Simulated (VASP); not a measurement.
Ge, 1 atom in the cell. The structure is cubic, space group Im-3m (No. 229). The conventional cell has a = 2.802 Å, b = 2.802 Å, c = 2.802 Å, α = 90.00°, β = 90.00°, γ = 90.00°. Ge (site symmetry m-3m) has 14 Ge at 2.43 to 2.80 Å within 3.2 Å. This isn't the form of Ge at room conditions, which is diamond.

* Program: VASP 6.6.1
* Task: relaxation of cell and atoms
* Functional: PBEsol
* Potentials or basis: VASP PAW PBE potentials, release 64 (Ge_d)
* Cutoff: 600 eV
* k mesh: 19 × 19 × 19
* Occupations: fermi-dirac, width 0.08 eV
* Spin: no spin polarisation
* Target pressure: 120 GPa
* Dipole correction: no
* Further INCAR settings: ALGO = Normal; EDIFF = 1e-06; IBRION = 2; EDIFFG = -0.005; NSW = 60; ISIF = 3

Potentials or basis: VASP PAW PBE potentials, release 64 (Ge_d).

Launch:

```console
$ cat potpaw_PBE.64/Ge_d/POTCAR > POTCAR
$ mpirun -np 1 vasp_std > vasp.out
```

Hardware: 1 thread of Intel Xeon 8481C (shared host).

Problem. Estimate the wall time of this run.

Solution. It took 51 s on 1 thread of Intel Xeon 8481C (shared host), peak memory 0.15 GiB. Counts: scf iterations 22, k points 220, ion steps 3.
